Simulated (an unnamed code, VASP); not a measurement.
**One calculation of Mo, two programs**

```
Mo
1.0
     0.00000    2.07545    2.04522
     2.07545    0.00000    2.04522
     2.07545    2.07545    0.00000
Mo
1
Direct
  0.00000 0.00000 0.00000
```

Change from the starting cell: strain +0.030 along x and y, +0.015 along z, atoms carried along.

Alike in both runs: task single point; functional LDA; k mesh 20 × 20 × 20; occupations gaussian, width 0.15 eV; no spin polarisation.

```csv
,VASP,unnamed code
version,VASP 6.6.1,unnamed code
potentials or method,"VASP PAW LDA potentials, release 64 (Mo_sv)","scalar-relativistic, plane waves, PAW"
plane-wave cutoff (eV),520,420
valence electrons in the cell,14,14
```

The unnamed code gave:

- gap on the k mesh at the Fermi level (eV): none
- pressure (GPa): -28.8
- traceless stress, the component that is largest in VASP (GPa): -1.87

Problem. Which values does VASP return?

Solution. gap on the k mesh at the Fermi level (eV): none; pressure (GPa): -28.2; traceless stress, the component that is largest in VASP (GPa): -1.85.

LDA's correlation is that of Perdew and Zunger in VASP and of Perdew and Wang (1992) in the unnamed code. A gap of «none» marks a metal or a gap that the smearing closes. Both programs put the cell under strong tension, so it lies far from rest at this level.
